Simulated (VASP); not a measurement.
# Si16C16O (a cell with a defect) in VASP: notebook

Si16C16O (a cell with a defect) is run at these levels: PBE, LDA, r2SCAN; tasks: single point.

All numbers are computed with VASP 6.6.1; they aren't measurements. Logs are shortened: lines on timing, memory, paths and dates and some standing lists are left out, and cuts for length are marked.

## (1) The cell of the first run

The cell holds a defect, 33 atoms: a = 7.586 Å, b = 7.586 Å, c = 7.586 Å, α = 109.47°, β = 109.47°, γ = 109.47°.

## (2) Single point, PBE

File INCAR:

```
SYSTEM = Si16C16O
ALGO = Normal
EDIFF = 1E-6
ENCUT = 520
GGA = PE
GGA_COMPAT = .False.
ISIF = 2
ISMEAR = -1
LASPH = .True.
LCHARG = .True.
LELF = .True.
LREAL = Auto
LVHAR = .True.
LWAVE = .False.
NBANDS = 89
NELECT = 136.0
NELM = 120
PREC = Accurate
SIGMA = 0.01
```

File KPOINTS:

```
Automatic mesh
0
Gamma
  1 1 1
  0.25 0.25 0.25
```

File POSCAR:

```
Si16C16O
1.0
   -4.3797050000      4.3797050000     -4.3797050000
    4.3797050000      4.3797050000      4.3797050000
    4.3797050000     -4.3797050000     -4.3797050000
Si C O
16 16 1
Direct
   -0.0000970809     -0.0041235630      0.7458413359
   -0.0001038810      0.2490418146      0.4899777014
   -0.0000968640      0.4890644150      0.2499787194
   -0.0001001795      0.7448846265     -0.0032026374
    0.2530694754     -0.0019089014      0.5031649296
    0.2399071582      0.2490572259      0.2499823212
    0.2530756110      0.5022392768     -0.0009813950
    0.2508668373      0.7531951588      0.7541171857
    0.4957794079     -0.0041081218      0.2499873853
    0.4957644644      0.2490444342     -0.0031919036
    0.5040224539      0.5000087863      0.7541087125
    0.5040426441      0.7531850712      0.5009475571
    0.7598838397      0.0090366155      0.0099622686
    0.7467228534      0.2490624588      0.7458430584
    0.7489333388      0.5022272723      0.5031490349
    0.7467280811      0.7449236189      0.2499932091
   -0.0001014105     -0.0170053245     -0.0160732434
   -0.0001000736      0.2490521881      0.7498736407
   -0.0001034277      0.5151278939      0.5160417074
   -0.0001021483      0.7489497051      0.2499808618
    0.2499022920     -0.0009528037      0.7499925934
    0.2659628977      0.2490460182      0.5160418905
    0.2659614724      0.5151128847      0.2499761243
    0.2499314045      0.7490834362     -0.0000145261
    0.4998969906     -0.0009480030      0.4999844553
    0.4997970739      0.2490537687      0.2499824593
    0.4999019532      0.4990520340     -0.0000154805
    0.5000064644      0.7491557963      0.7500853964
    0.7338383536     -0.0170144881      0.2499805766
    0.7338460978      0.2490537164     -0.0160841544
    0.7498679199      0.4990495417      0.7499521685
    0.7499035285      0.7490486927      0.4999915155
   -0.0000874042      0.2490746729      0.2500055684
```

Potentials or basis: VASP PAW PBE potentials, release 64 (Si, C, O).

Launch:

```console
> cat potpaw_PBE.64/Si/POTCAR potpaw_PBE.64/C/POTCAR potpaw_PBE.64/O/POTCAR > POTCAR
> mpirun -np 1 vasp_std > vasp.out
```

OUTCAR:

```text
SYSTEM = Si16C16O
   EDIFF = 1E-6
   ENCUT = 520
   GGA = PE
   ISIF = 2
   ISMEAR = -1
   LASPH = .True.
   LREAL = Auto
   NELECT = 136.0
   NELM = 120
   PREC = Accurate

 ion  position               nearest neighbor table
   1  1.000  0.996  0.746-  17 1.84  21 1.88  32 1.88  18 1.91   8 3.06  15 3.06   5 3.07  16 3.07
                            12 3.07  10 3.07   4 3.11  13 3.12   6 3.12   7 3.14  14 3.14
   2  1.000  0.249  0.490-  33 1.82  29 1.96  22 1.96  19 1.96  18 1.97   6 2.97  13 2.97   3 2.97
                             9 3.12  16 3.12   5 3.12  11 3.12  15 3.12   8 3.12
   3  1.000  0.489  0.250-  33 1.82  23 1.96  30 1.96  19 1.96  20 1.97   6 2.97   2 2.97  13 2.97
                             7 3.12  14 3.12  10 3.12   8 3.12  12 3.12  15 3.12
   4  1.000  0.745  0.997-  17 1.84  24 1.88  31 1.88  20 1.91   8 3.06  15 3.06   7 3.07  14 3.07
                            11 3.07   9 3.07   1 3.11  13 3.12   6 3.12   5 3.14  16 3.14
   5  0.253  0.998  0.503-  22 1.84  21 1.88  25 1.88  20 1.91  10 3.06  14 3.06   1 3.07   8 3.07
                            12 3.07   9 3.07  11 3.11   2 3.12   6 3.12  16 3.14   4 3.14
   6  0.240  0.249  0.250-  33 1.82  23 1.96  17 1.96  22 1.96  26 1.97   2 2.97   3 2.97  13 2.97
                            11 3.12  12 3.12   1 3.12   7 3.12   5 3.12   4 3.12
   7  0.253  0.502  0.999-  23 1.84  27 1.88  24 1.88  18 1.91   9 3.06  16 3.06   4 3.07  11 3.07
                             8 3.07  10 3.07  12 3.11   3 3.12   6 3.12  14 3.14   1 3.14
   8  0.251  0.753  0.754-  19 1.84  21 1.88  24 1.88  28 1.91   1 3.06   4 3.06   5 3.07  10 3.07
                             7 3.07   9 3.07  15 3.11   3 3.12   2 3.12  11 3.14  12 3.14
   9  0.496  0.996  0.250-  29 1.84  24 1.88  25 1.88  26 1.91   7 3.06  12 3.06  14 3.07   8 3.07
                             4 3.07   5 3.07  16 3.11   2 3.12  13 3.12  10 3.14  15 3.14
  10  0.496  0.249  0.997-  30 1.84  21 1.88  27 1.88  26 1.91   5 3.06  11 3.06   8 3.07   1 3.07
                            16 3.07   7 3.07  14 3.11  13 3.12   3 3.12   9 3.14  15 3.14
  11  0.504  0.500  0.754-  22 1.84  31 1.88  27 1.88  28 1.91  14 3.06  10 3.06   7 3.07  15 3.07
                             4 3.07  16 3.07   5 3.11   6 3.12   2 3.12  12 3.14   8 3.14
[... 10 lines left out ...]
  17  1.000  0.983  0.984-   1 1.84   4 1.84  13 1.96   6 1.96
  18  1.000  0.249  0.750-   1 1.91   7 1.91  14 1.91   2 1.97
  19  1.000  0.515  0.516-  15 1.84   8 1.84   3 1.96   2 1.96
  20  1.000  0.749  0.250-   4 1.91  16 1.91   5 1.91   3 1.97
  21  0.250  0.999  0.750-   8 1.88  10 1.88   1 1.88   5 1.88
  22  0.266  0.249  0.516-  11 1.84   5 1.84   2 1.96   6 1.96
[... 9 lines left out ...]
  32  0.750  0.749  0.500-  15 1.88  12 1.88   1 1.88  16 1.88
  33  1.000  0.249  0.250-   2 1.82   3 1.82   6 1.82  13 1.82

  LATTYP: Found a body centered cubic cell.
 ALAT       =     8.7594100000

  Lattice vectors:

 A1 = (  -4.3797050000,   4.3797050000,  -4.3797050000)
 A2 = (   4.3797050000,   4.3797050000,   4.3797050000)
 A3 = (   4.3797050000,  -4.3797050000,  -4.3797050000)

Analysis of symmetry for initial positions (statically):
=====================================================================
 Subroutine PRICEL returns:
 Original cell was already a primitive cell.

 Routine SETGRP: Setting up the symmetry group for a
 body centered cubic supercell.

 Subroutine GETGRP returns: Found  1 space group operations
 (whereof  1 operations were pure point group operations)
 out of a pool of 48 trial point group operations.

The static configuration has the point symmetry C_1 .

Analysis of symmetry for dynamics (positions and initial velocities):
=====================================================================
 Subroutine PRICEL returns:
 Original cell was already a primitive cell.

 Routine SETGRP: Setting up the symmetry group for a
 body centered cubic supercell.

 Subroutine GETGRP returns: Found  1 space group operations
 (whereof  1 operations were pure point group operations)
[... 44 lines left out ...]
   TEBEG  =    0.0;   TEEND  =   0.0 temperature during run
   PSTRESS=    0.0 pullay stress
   NELECT =     136.0000    total number of electrons
   NUPDOWN=      -1.0000    fix difference up-down
   EMIN   =  10.00;   EMAX   =-10.00  energy-range for DOS
   EFERMI =   0.00;   METHOD = LEGACY
   ISMEAR =    -1;   SIGMA  =   0.01  broadening in eV -4-tet -1-fermi 0-gaus
   EFERMI_NEDOS =   21; number of points for ismear=-14 and -15
   IALGO  =     38    algorithm
   IMIX   =      4    mixing-type and parameters
     AMIX     =   0.40;   BMIX     =  1.00
     AMIX_MAG =   1.60;   BMIX_MAG =  1.00
  volume/ion in A,a.u.               =      10.18        68.72
  Fermi-wavevector in a.u.,A,eV,Ry     =   1.210941  2.288346 19.951282  1.466378
  Thomas-Fermi vector in A             =   2.346472
   LORBIT       =      0    0 simple, 1 ext, 2 COOP (PROOUT), +10 PAW based schemes
   GGA     = PE    functional components
   LHFCALC =     F    Hartree Fock is set to
   AEXX    =    0.0000 exact exchange contribution
   IVDW    =     0    specifies the selected vdW correction
   LEPSILON=     F    determine dielectric tensor
   LRPA    =     F    only Hartree local field effects (RPA)
 non-spin polarized calculation
  energy-cutoff  :      520.00
  volume of cell :      336.04
 maximum number of plane-waves:      9024
 NGX is ok and might be reduce to    56

 number of electron     135.9999988 magnetization

 Free energy of the ion-electron system (eV)
  ---------------------------------------------------
  ext. energy  EPLUGINS =         0.00000000
  ---------------------------------------------------
  free energy    TOTEN  =      -224.29463051 eV

  energy without entropy =     -224.29463051  energy(sigma->0) =     -224.29463051

 E-fermi :   8.2402     XC(G=0): -11.4535

 val. band max:        7.9651279599   @ k =   0.2500   0.2500   0.2500
 cond. band min:      11.6974867654   @ k =   0.2500   0.2500   0.2500
 fundamental gap:      3.7323588055
 Fermi energy:         8.2402267790

 k-point     1 :       0.2500    0.2500    0.2500
  band No.  band energies     occupation
      1     -12.6795      2.00000
      2      -6.1396      2.00000
      3      -6.1396      2.00000
      4      -6.1394      2.00000
      5      -5.1489      2.00000
      6      -3.5637      2.00000
[... 72 lines left out ...]
     79      12.4177      0.00000
     80      13.6482      0.00000
 [bands above 80 left out]

------------------------ aborting loop because EDIFF is reached ----------------------------------------

  FORCE on cell =-STRESS in cart. coord.  units (eV):
  Direction    XX          YY          ZZ          XY          YZ          ZX
  --------------------------------------------------------------------------------------
  -------------------------------------------------------------------------------------
  Total       35.8927322     35.8985665     35.8877715      0.0081868      0.0095542      0.0051181
  in kB      171.1285745    171.1563911    171.1049230      0.0390326      0.0455522      0.0244021
  external PRESSURE =     171.1299629 kB  Pullay stress =       0.0000000 kB

 VOLUME and BASIS-vectors are now :
 -----------------------------------------------------------------------------
  energy-cutoff  :      520.00
  volume of cell :      336.04
      direct lattice vectors                 reciprocal lattice vectors
    -4.379705000  4.379705000 -4.379705000     0.000000000  0.114162940 -0.114162940
     4.379705000  4.379705000  4.379705000     0.114162940  0.114162940  0.000000000
     4.379705000 -4.379705000 -4.379705000     0.114162940  0.000000000 -0.114162940

 POSITION                                       TOTAL-FORCE (eV/Angst)
 -----------------------------------------------------------------------------------
      3.24893      5.47436     -3.28420         0.004762     -0.010702     -0.010164
     -1.14256      3.32402     -5.43448         0.024899     -0.017157     -0.018606
     -1.14249      5.42641     -3.33216         0.023263      0.022023      0.022384
      3.24879      3.27596     -5.48257         0.008744      0.012757      0.014028
      5.46669      3.27600      1.05926         0.008435      0.010606      0.004969
      1.13492      1.04667     -1.05477        -0.019759      0.022290     -0.018579
[... 25 lines left out ...]
      2.18607      4.37515     -2.19356        -0.004734     -0.003379     -0.002579
     -2.19350      4.37525     -4.38340         0.001790      0.002920      0.005040
 -----------------------------------------------------------------------------------
    total drift:                               -0.047258     -0.044287     -0.051531

  FREE ENERGIE OF THE ION-ELECTRON SYSTEM (eV)
  ---------------------------------------------------
  free  energy   TOTEN  =      -224.2946305076 eV

  energy  without entropy=     -224.2946305076  energy(sigma->0) =     -224.29463051
```

Run time: 94 s. Hardware: 1 thread of Intel Xeon 8481C, shared host; peak memory 0.4 GiB.

What came out:

| Item | Value |
| --- | --- |
| Free energy | -224.2946 eV |
| Largest force | 0.039 eV/Å |

Forces on the atoms (eV/Å):
```
Si   0.005 -0.011 -0.010
Si   0.025 -0.017 -0.019
Si   0.023  0.022  0.022
Si   0.009  0.013  0.014
Si   0.008  0.011  0.005
Si  -0.020  0.022 -0.019
Si   0.010 -0.002 -0.010
Si  -0.003 -0.010  0.012
Si  -0.008  0.001 -0.010
Si  -0.008  0.012 -0.001
Si  -0.008 -0.010  0.002
Si  -0.008 -0.002  0.013
Si  -0.018 -0.017  0.021
Si   0.009 -0.010 -0.002
Si  -0.002  0.011 -0.009
Si   0.008  0.004  0.010
C   -0.006 -0.003 -0.001
C   -0.012  0.004  0.005
C    0.022  0.005  0.001
C   -0.014 -0.014 -0.014
C   -0.005 -0.003 -0.003
C    0.000 -0.002 -0.004
C    0.006  0.023  0.004
C   -0.005 -0.009 -0.005
C   -0.005 -0.005 -0.005
C    0.004 -0.014  0.005
C   -0.005 -0.005 -0.005
C    0.004  0.003 -0.012
C   -0.002  0.004 -0.002
C    0.005  0.004  0.022
C   -0.005 -0.005 -0.009
C   -0.005 -0.003 -0.003
O    0.002  0.003  0.005
```

Caveat: the k points lie up to 1.01 Å⁻¹ apart, too coarse for converged energies, forces and pressures; the cell carries a net charge on a neutralising background, which shifts energy and pressure; the cell is charged against a uniform background, so pressure and absolute levels hang on convention.

## (3) Single point, LDA

File INCAR:

```
SYSTEM = Si16C16O
PREC = Accurate ; ENCUT = 520
EDIFF = 1E-6 ; ISMEAR = -1
SIGMA = 0.01 ; LREAL = Auto
LASPH = .True. ; NELM = 120
ALGO = Normal ; ISIF = 2
LWAVE = .False. ; LCHARG = .False.
NELECT = 136.0 ; NBANDS = 89
GGA_COMPAT = .False.
```

KPOINTS is that of step 2.

File POSCAR:

```
Si16C16O
1.0
   -4.3797050000      4.3797050000     -4.3797050000
    4.3797050000      4.3797050000      4.3797050000
    4.3797050000     -4.3797050000     -4.3797050000
Si C O
16 16 1
Direct
   -0.0002981000     -0.0043162100      0.7465843100
   -0.0002993600      0.2466190700      0.4956497600
   -0.0002981400      0.4998166000      0.2398226100
   -0.0002986400      0.7398650900     -0.0002173300
    0.2506359300      0.0039475900      0.5039168100
    0.2529009900      0.2488830800      0.2529831300
    0.2397484800      0.4998161400     -0.0002179300
    0.2528988800      0.7530125700      0.7488491400
    0.5038325600      0.0039489100      0.2507186100
    0.4955686200      0.2466176400     -0.0002160800
    0.4955692200      0.4998134500      0.7465823500
    0.5038345000      0.7507513000      0.5039163500
    0.7465020400     -0.0043183700     -0.0002168000
    0.7596607900      0.2597749200      0.7597423200
    0.7465058400      0.4998169900      0.4956503700
    0.7487679500      0.7530149400      0.2529823000
   -0.0002981600     -0.0003779400     -0.0002166400
   -0.0002990900      0.2337338200      0.7336994500
   -0.0002975100      0.4998165300      0.4995850500
   -0.0002981800      0.7659006700      0.2658650900
    0.2497015700     -0.0001839100      0.7497846200
    0.2497014100      0.2498146000      0.4997827900
    0.2657866300      0.4998166800      0.2658623100
    0.2657827200      0.7658973200     -0.0002155800
    0.4998978300      0.0000125400      0.4999802100
    0.4997013500      0.2498163800      0.2497834000
    0.4995078600      0.4998168100     -0.0002177500
    0.4997021900      0.7498146900      0.7497831700
    0.7496997100     -0.0001845100      0.2497828900
    0.7336172000      0.2337312500     -0.0002155900
    0.7336212000      0.4998157500      0.7336990300
    0.7497013500      0.7498167100      0.4997824000
   -0.0002992000      0.4998170800     -0.0002166400
```

Potentials or basis: VASP PAW LDA potentials, release 64 (Si, C, O).

Launch:

```console
> cat potpaw_LDA.64/Si/POTCAR potpaw_LDA.64/C/POTCAR potpaw_LDA.64/O/POTCAR > POTCAR
> mpirun -np 1 vasp_std > vasp.out
```

Wall time 53 s (1 thread of Intel Xeon (Emerald Rapids), shared host); peak memory 0.33 GiB.

Results (log left out):

| Property | Result |
| --- | --- |
| Free energy | -250.8283 eV |
| Largest force | 0.147 eV/Å |

Forces in eV/Å, atoms in the order of the input:
```
Si   0.006  0.015  0.015
Si   0.006 -0.015 -0.015
Si  -0.085  0.085  0.085
Si  -0.085 -0.085 -0.085
Si  -0.006 -0.015  0.015
Si   0.015  0.015  0.006
Si   0.085 -0.085  0.085
Si   0.015 -0.006 -0.015
Si  -0.015 -0.006  0.015
Si  -0.015  0.006 -0.015
Si  -0.015  0.015 -0.006
Si  -0.015 -0.015  0.006
Si   0.015  0.006  0.015
Si   0.085  0.085 -0.085
Si   0.015 -0.015 -0.006
Si  -0.006  0.015 -0.015
C    0.007  0.007  0.007
C    0.012  0.000  0.000
C    0.007 -0.007 -0.007
C   -0.012  0.000  0.000
C    0.000  0.000  0.000
C    0.000  0.000  0.000
C    0.000  0.000  0.012
C    0.000 -0.012  0.000
C   -0.007 -0.007  0.007
C    0.000  0.000  0.000
C   -0.007  0.007 -0.007
C    0.000  0.000  0.000
C    0.000  0.000  0.000
C    0.000  0.012  0.000
C    0.000  0.000 -0.012
C    0.000  0.000  0.000
O    0.000  0.000  0.000
```

Levels at points of the mesh, in eV from the Fermi level:
| k point | band 66 | band 67 | band 68 | band 69 | band 70 | band 71 |
| --- | --- | --- | --- | --- | --- | --- |
| (0.25, 0.25, 0.25) | -0.29 | -0.29 | -0.29 | 3.37 | 3.37 | 3.37 |

Caveat: the k points lie up to 1.01 Å⁻¹ apart, too coarse for converged energies, forces and pressures; the cell carries a net charge on a neutralising background, which shifts energy and pressure; the cell is charged against a uniform background, so pressure and absolute levels hang on convention.

## (4) Single point, r2SCAN

File POSCAR:

```
Si16C16O
1.0
   -4.3797050000      4.3797050000     -4.3797050000
    4.3797050000      4.3797050000      4.3797050000
    4.3797050000     -4.3797050000     -4.3797050000
Si C O
16 16 1
Direct
   -0.0002958900     -0.0004311200      0.7427252900
   -0.0003026900      0.2527342500      0.4868616500
   -0.0002956700      0.4927568500      0.2468626700
   -0.0002989900      0.7485770700     -0.0063186800
    0.2528706700      0.0017835400      0.5000488800
    0.2397083500      0.2527496600      0.2468662700
    0.2528768000      0.5059317200     -0.0040974400
    0.2506680300      0.7568876000      0.7510011400
    0.4955806000     -0.0004156800      0.2468713400
    0.4955656600      0.2527368700     -0.0063079500
    0.5038236500      0.5037012300      0.7509926700
    0.5038438400      0.7568775100      0.4978315100
    0.7596850300      0.0127290500      0.0068462200
    0.7465240500      0.2527549000      0.7427270100
    0.7487345300      0.5059197100      0.5000329900
    0.7465292700      0.7486160600      0.2468771600
   -0.0003002200     -0.0133128900     -0.0191892900
   -0.0002988800      0.2527446300      0.7467575900
   -0.0003022300      0.5188203300      0.5129256600
   -0.0003009500      0.7526421400      0.2468648200
    0.2497034900      0.0027396400      0.7468765500
    0.2657640900      0.2527384600      0.5129258400
    0.2657626700      0.5188053200      0.2468600800
    0.2497326000      0.7527758800     -0.0031305700
    0.4996981800      0.0027444400      0.4968684100
    0.4995982700      0.2527462100      0.2468664100
    0.4997031500      0.5027444700     -0.0031315300
    0.4998076600      0.7528482400      0.7469693500
    0.7336395500     -0.0133220500      0.2468645300
    0.7336472900      0.2527461600     -0.0192002000
    0.7496691100      0.5027419800      0.7468361200
    0.7497047200      0.7527411300      0.4968754700
   -0.0002862100      0.2527671100      0.2468895200
```

File INCAR.step1:

```
SYSTEM = Si16C16O
PREC = Accurate
ENCUT = 580
ISMEAR = -1
SIGMA = 0.01
LREAL = Auto
LASPH = .True.
NELM = 120
NBANDS = 89
NELECT = 136.0
GGA = PE
ALGO = Normal
EDIFF = 1E-5
LWAVE = .True.
LCHARG = .False.
GGA_COMPAT = .False.
```

File INCAR.step2:

```
SYSTEM = Si16C16O
PREC = Accurate
ENCUT = 580
EDIFF = 1E-6
ISMEAR = -1
SIGMA = 0.01
LREAL = Auto
LASPH = .True.
NELM = 120
ALGO = Normal
ISIF = 2
LWAVE = .False.
LCHARG = .False.
METAGGA = R2SCAN
LMIXTAU = .True.
NBANDS = 89
NELECT = 136.0
ISTART = 1
GGA_COMPAT = .False.
```

KPOINTS is that of step 3.

Potentials or basis: VASP PAW PBE potentials, release 64 (Si, C, O).

Launch:

```console
> cat potpaw_PBE.64/Si/POTCAR potpaw_PBE.64/C/POTCAR potpaw_PBE.64/O/POTCAR > POTCAR
> cp INCAR.step1 INCAR
> mpirun -np 1 vasp_std > vasp.out
> cp INCAR.step2 INCAR
> mpirun -np 1 vasp_std > vasp.out
```

Run time: 6.9 min. Hardware: 1 thread of Intel Xeon (Emerald Rapids), shared host; peak memory 0.55 GiB.

The run converged. Its results:

```yaml
Free_energy: -293.7182 eV
Largest_force: 0.341 eV/Å
```

Forces in eV/Å, atoms in the order of the input:
```
Si   0.019 -0.053 -0.052
Si  -0.192  0.193  0.195
Si  -0.195 -0.198 -0.198
Si   0.020  0.053  0.054
Si   0.047  0.050  0.015
Si   0.192 -0.193  0.195
Si   0.049 -0.015 -0.051
Si  -0.016 -0.048  0.047
Si  -0.048  0.013 -0.049
Si  -0.048  0.052 -0.014
Si  -0.048 -0.050  0.013
Si  -0.049 -0.012  0.051
Si   0.194  0.196 -0.195
Si   0.049 -0.051 -0.015
Si  -0.015  0.047 -0.048
Si   0.047  0.014  0.051
C   -0.066 -0.001 -0.001
C    0.008 -0.007 -0.007
C    0.064 -0.001 -0.002
C    0.007  0.007  0.007
C    0.000  0.002  0.002
C    0.000  0.000 -0.065
C    0.001  0.066 -0.001
C   -0.001 -0.005  0.000
C   -0.001  0.001  0.000
C   -0.007  0.008 -0.007
C    0.000  0.000  0.000
C   -0.007 -0.007  0.008
C    0.001 -0.064  0.001
C    0.001 -0.001  0.065
C   -0.001  0.001 -0.005
C    0.000  0.002  0.002
O   -0.002  0.000  0.002
```

Levels at points of the mesh, in eV from the Fermi level:
| k point | band 65 | band 66 | band 67 | band 68 | band 69 | band 70 | band 71 | band 72 |
| --- | --- | --- | --- | --- | --- | --- | --- | --- |
| (0.25, 0.25, 0.25) | -0.73 | -0.27 | -0.27 | -0.27 | 3.92 | 3.92 | 3.92 | 3.99 |

Caveat: the k points lie up to 1.01 Å⁻¹ apart, too coarse for converged energies, forces and pressures; the cell carries a net charge on a neutralising background, which shifts energy and pressure; the cell is charged against a uniform background, so pressure and absolute levels hang on convention; the PAW data sets were made with another functional, which shifts forces and pressure a little.
